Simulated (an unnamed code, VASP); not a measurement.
# Two plane-wave programs on Zn2CdSe3

INCAR

```
SYSTEM = Zn2CdSe3
PREC = Accurate ; ENCUT = 520
EDIFF = 1E-7 ; ISMEAR = 0
SIGMA = 0.1 ; LREAL = .False.
LASPH = .True. ; NELM = 80
ALGO = Normal ; ISIF = 2
LWAVE = .False. ; LCHARG = .True.
GGA = PE ; LELF = .True.
LVHAR = .True. ; NBANDS = 36
```

Contents of KPOINTS:

```
Automatic mesh
0
Gamma
  6 6 6
  0 0 0
```

The input POSCAR:

```
Zn2CdSe3
1.0
   -2.0113301300      2.0113301300      8.5333510600
    2.0113301300     -2.0113301300      8.5333510600
    2.0113301300      2.0113301300     -8.5333510600
Zn Cd Se
2 1 3
Direct
    0.6666666700      0.6666666700      0.0000000000
    0.3333333300      0.3333333300      0.0000000000
    0.0000000000      0.0000000000      0.0000000000
    0.5833333300      0.0833333300      0.5000000000
    0.2500000000      0.7500000000      0.5000000000
    0.9166666700      0.4166666700      0.5000000000
```

Input for the unnamed code:

```yaml
crystal:
  lattice:
    - [-2.01133013, 2.01133013, 8.53335106]
    - [2.01133013, -2.01133013, 8.53335106]
    - [2.01133013, 2.01133013, -8.53335106]
  atoms:
    - { symbol: Zn, position: [0.66666667, 0.66666667, 0.0] }
    - { symbol: Zn, position: [0.33333333, 0.33333333, 0.0] }
    - { symbol: Cd, position: [0.0, 0.0, 0.0] }
    - { symbol: Se, position: [0.58333333, 0.08333333, 0.5] }
    - { symbol: Se, position: [0.25, 0.75, 0.5] }
    - { symbol: Se, position: [0.91666667, 0.41666667, 0.5] }
basis:
  ecutwfc: 420
kpoints:
  mp_grid: { grid: [6, 6, 6] }
hamiltonian:
  xc: pbe
scf:
  occupations: { method: gaussian, width: 0.1 }
  lower_state_search: "off"
output:
  forces: true
  stress: true
  eigenvalues: true
```

Alike in both runs: task single point; functional PBE; k mesh 6 × 6 × 6; occupations gaussian, width 0.1 eV; no spin polarisation.

```csv
,VASP,unnamed code
version,VASP 6.6.1,unnamed code
potentials or method,"VASP PAW PBE potentials, release 64 (Zn, Cd, Se)","scalar-relativistic, plane waves, PAW"
plane-wave cutoff (eV),520,420
valence electrons in the cell,54,92
```

|  | VASP | unnamed code | unnamed code less VASP |
| --- | --- | --- | --- |
| gap on the k mesh at the Fermi level (eV) | 1.15 | 1.15 | -0.006 |
| least direct gap on the mesh (eV) | 1.15 | 1.15 | -0.006 |
| pressure (GPa) | 8.2 | 7.8 | -0.40 |
| traceless stress, the component that is largest in VASP (GPa) | -0.06 | -0.06 | +0.002 |
| rms of the force components (eV/Å) | 0.619 | 0.602 | -0.0170 |

Atom by atom the forces differ by 0.017 eV/Å (rms over components). VASP's potentials hold 54 valence electrons a cell and the unnamed code's 92, so a difference there can come from the potentials and not from the codes.

Cost of the runs:

|  | unnamed code | VASP |
| --- | --- | --- |
| wall time | 36 s | not given |
| run on | 1 thread | 1 core |
| processor | Intel Xeon at 2.5 GHz (Skylake/Cascade Lake) | AMD EPYC 9R45 (Zen 5) |
| launch command | `dft run input.yaml --threads 1 --pin off --max-ram 2560MiB --backend cpu --events-out ev --progress --plain --runs-dir out` | `mpirun -np 1 vasp_std > vasp.out` |

Each run was timed once on a host shared with other jobs, which can slow it. A time includes anything else that the run computed. The unnamed code was a development build. These times show the scale of the cost.
